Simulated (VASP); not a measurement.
# TiTe (Fm-3m) in VASP: notebook, part 2 of 2

VASP 6.6.1. The steps go on from the part before.

**3. Single point, PBE**

This run uses another cell than the first one, of 27.24 Å³/atom, 1.021 times its volume.

The input, INCAR:

```
SYSTEM = TiTe
  ALGO = Normal
  EDIFF = 1E-6
  ENCUT = 500
  GGA = PE
  GGA_COMPAT = .FALSE.
  ISIF = 2
  ISMEAR = -1
  LASPH = .TRUE.
  LCHARG = .FALSE.
  LREAL = .FALSE.
  LWAVE = .FALSE.
  NBANDS = 16
  NELM = 120
  PREC = Accurate
  SIGMA = 0.05
```

The input, KPOINTS:

```
k-points
0
G
  8 8 8
  0 0 0
```

The input, POSCAR:

```
TiTe
1.0
    0.0000000000      3.0088446377      3.0088446377
    3.0088446377      0.0000000000      3.0088446377
    3.0088446377      3.0088446377      0.0000000000
Ti Te
1 1
Direct
    0.5000000000      0.5000000000      0.5000000000
    0.0000000000      0.0000000000      0.0000000000
```

Potentials or basis: VASP PAW PBE potentials, release 64 (Ti_sv, Te).

Run with:

```bash
$ cat potpaw_PBE.64/Ti_sv/POTCAR potpaw_PBE.64/Te/POTCAR > POTCAR
$ mpirun -np 1 vasp_std > vasp.out
```

OUTCAR:

```text
SYSTEM = TiTe
   EDIFF = 1E-6
   ENCUT = 500
   GGA = PE
   ISIF = 2
   ISMEAR = -1
   LASPH = .TRUE.
   LREAL = .FALSE.
   NELM = 120
   PREC = Accurate

 ion  position               nearest neighbor table
   1  0.500  0.500  0.500-   2 3.01   2 3.01   2 3.01   2 3.01   2 3.01   2 3.01
   2  0.000  0.000  0.000-   1 3.01   1 3.01   1 3.01   1 3.01   1 3.01   1 3.01

  LATTYP: Found a face centered cubic cell.
 ALAT       =     6.0176892754

  Lattice vectors:

 A1 = (   0.0000000000,   3.0088446377,   3.0088446377)
 A2 = (   3.0088446377,   0.0000000000,   3.0088446377)
 A3 = (   3.0088446377,   3.0088446377,   0.0000000000)

Analysis of symmetry for initial positions (statically):
=====================================================================
 Subroutine PRICEL returns:
 Original cell was already a primitive cell.

 Routine SETGRP: Setting up the symmetry group for a
 face centered cubic supercell.

 Subroutine GETGRP returns: Found 48 space group operations
 (whereof 48 operations were pure point group operations)
 out of a pool of 48 trial point group operations.

The static configuration has the point symmetry O_h .

Analysis of symmetry for dynamics (positions and initial velocities):
=====================================================================
 Subroutine PRICEL returns:
 Original cell was already a primitive cell.

 Routine SETGRP: Setting up the symmetry group for a
 face centered cubic supercell.

 Subroutine GETGRP returns: Found 48 space group operations
 (whereof 48 operations were pure point group operations)
 out of a pool of 48 trial point group operations.

The dynamic configuration has the point symmetry O_h .

 Subroutine INISYM returns: Found 48 space group operations
 (whereof 48 operations are pure point group operations),
 and found     1 'primitive' translations

----------------------------------------------------------------------------------------
[... 110 lines left out ...]
   IALGO  =     38    algorithm
   IMIX   =      4    mixing-type and parameters
     AMIX     =   0.40;   BMIX     =  1.00
     AMIX_MAG =   1.60;   BMIX_MAG =  1.00
  volume/ion in A,a.u.               =      27.24       183.82
  Fermi-wavevector in a.u.,A,eV,Ry     =   1.131764  2.138724 17.427565  1.280890
  Thomas-Fermi vector in A             =   2.268464
   LORBIT       =      0    0 simple, 1 ext, 2 COOP (PROOUT), +10 PAW based schemes
   GGA     = PE    functional components
   LHFCALC =     F    Hartree Fock is set to
   AEXX    =    0.0000 exact exchange contribution
   IVDW    =     0    specifies the selected vdW correction
   LEPSILON=     F    determine dielectric tensor
   LRPA    =     F    only Hartree local field effects (RPA)
 non-spin polarized calculation
  energy-cutoff  :      500.00
  volume of cell :       54.48
 maximum number of plane-waves:      1411
   NGX = 15   NGY = 15   NGZ = 15

 number of electron      18.0000006 magnetization

 Free energy of the ion-electron system (eV)
  ---------------------------------------------------
  ext. energy  EPLUGINS =         0.00000000
  ---------------------------------------------------
  free energy    TOTEN  =       -11.31000393 eV

  energy without entropy =      -11.27192881  energy(sigma->0) =      -11.29096637

 E-fermi :   7.1323     XC(G=0):  -9.7333

 val. band max:        7.1160863633   @ k =  -0.2500   0.1250   0.0000
 cond. band min:       7.1420643967   @ k =   0.1250   0.1250   0.0000
 fundamental gap:      0.0259780335
 Fermi energy:         7.1322564274

 k-point     1 :       0.0000    0.0000    0.0000
  band No.  band energies     occupation
      1     -50.7956      2.00000
      2     -27.0648      2.00000
      3     -27.0648      2.00000
      4     -27.0648      2.00000
      5      -5.6401      2.00000
      6       5.6407      2.00000
[... 433 lines left out ...]
      3     -27.0689      2.00000
      4     -27.0668      2.00000
      5      -4.5486      2.00000
      6       1.7145      2.00000
[... 8 lines left out ...]
     15      11.4505      0.00000
     16      13.2975      0.00000

 [... further k-points ...]

------------------------ aborting loop because EDIFF is reached ----------------------------------------

  FORCE on cell =-STRESS in cart. coord.  units (eV):
  Direction    XX          YY          ZZ          XY          YZ          ZX
  --------------------------------------------------------------------------------------
  -------------------------------------------------------------------------------------
  Total       -3.2635254     -3.2635254     -3.2635254      0.0000000      0.0000000      0.0000000
  in kB      -95.9772486    -95.9772486    -95.9772486      0.0000000      0.0000000      0.0000000
  external PRESSURE =     -95.9772486 kB  Pullay stress =       0.0000000 kB

 VOLUME and BASIS-vectors are now :
 -----------------------------------------------------------------------------
  energy-cutoff  :      500.00
  volume of cell :       54.48
      direct lattice vectors                 reciprocal lattice vectors
     0.000000000  3.008844638  3.008844638    -0.166176742  0.166176742  0.166176742
     3.008844638  0.000000000  3.008844638     0.166176742 -0.166176742  0.166176742
     3.008844638  3.008844638  0.000000000     0.166176742  0.166176742 -0.166176742

 POSITION                                       TOTAL-FORCE (eV/Angst)
 -----------------------------------------------------------------------------------
      3.00884      3.00884      3.00884         0.000000      0.000000      0.000000
      0.00000      0.00000      0.00000        -0.000000     -0.000000     -0.000000
 -----------------------------------------------------------------------------------
    total drift:                                0.000000     -0.000000      0.000000

  FREE ENERGIE OF THE ION-ELECTRON SYSTEM (eV)
  ---------------------------------------------------
  free  energy   TOTEN  =       -11.3100039332 eV

  energy  without entropy=      -11.2719288141  energy(sigma->0) =      -11.29096637
```

Run time: 26 s. Hardware: 1 thread of Intel Xeon 6975P-C, shared host; peak memory 0.18 GiB.

What came out:

```yaml
Free_energy: -11.3100 eV
Pressure: -9.6 GPa
Band_gap_on_the_k_mesh: zero (band 9 reaches 7.41 eV, above the bottom of band 10 at 6.62 eV)
```

Caveat: spin-orbit coupling is left out, which moves the levels of the heavy elements.

**4. Single point, PBE**

This run uses another cell than the first one, of 28.94 Å³/atom, 1.085 times its volume.

The input, INCAR:

```
SYSTEM = TiTe
PREC = Accurate
ENCUT = 500
EDIFF = 1E-6
ISMEAR = -1
SIGMA = 0.05
LREAL = .False.
LASPH = .True.
NELM = 120
ALGO = Normal
ISIF = 2
LWAVE = .False.
LCHARG = .False.
GGA = PE
NBANDS = 16
GGA_COMPAT = .False.
```

The input, KPOINTS:

```
Automatic mesh
0
Gamma
  8 8 8
  0 0 0
```

The input, POSCAR:

```
TiTe
1.0
    0.0000000000      3.0702665166      3.0702665166
    3.0702665166      0.0000000000      3.0702665166
    3.0702665166      3.0702665166      0.0000000000
Ti Te
1 1
Direct
    0.5000000000      0.5000000000      0.5000000000
    0.0000000000      0.0000000000      0.0000000000
```

Run with:

```bash
$ cat potpaw_PBE.64/Ti_sv/POTCAR potpaw_PBE.64/Te/POTCAR > POTCAR
$ mpirun -np 1 vasp_std > vasp.out
```

Run time: 20 s. Hardware: 1 thread of Intel Xeon 6975P-C, shared host; peak memory 0.18 GiB.

It converged, with:

- Free energy: -11.0900 eV
- Pressure: -11.0 GPa
- Band gap on the k mesh: zero (band 9 reaches 6.75 eV, above the bottom of band 10 at 6.05 eV)

Levels at points of the mesh, in eV from the Fermi level:
| k point | band 7 | band 8 | band 9 | band 10 | band 11 | band 12 |
| --- | --- | --- | --- | --- | --- | --- |
| (0.00, 0.00, 0.00) | -1.51 | -1.51 | -0.45 | -0.45 | -0.45 | -0.32 |
| (0.50, 0.00, 0.00) | -3.12 | -3.12 | 0.26 | 0.26 | 0.39 | 2.06 |
| (0.50, 0.50, 0.00) | -2.91 | -2.91 | -1.25 | 0.01 | 0.48 | 0.48 |

Caveat: spin-orbit coupling is left out, which moves the levels of the heavy elements.

**5. Overview**

```tsv
cell	gap on the mesh (eV)	pressure (GPa)
a = 4.225 Å, angles 60.0°, 2 atoms	none	-8.9
a = 4.255 Å, angles 60.0°, 2 atoms	none	-9.6
a = 4.342 Å, angles 60.0°, 2 atoms	none	-11.0
```

Alike in all rows: task single point; level PBE; potentials or basis VASP PAW PBE potentials, release 64 (Ti_sv, Te); no spin polarisation; k mesh 8 × 8 × 8; cutoff (eV) 500; smearing fermi-dirac 0.05 eV.

Caveats: spin-orbit coupling is left out, which moves the levels of the heavy elements.

Absolute energies hang on the potentials; compare differences alone.
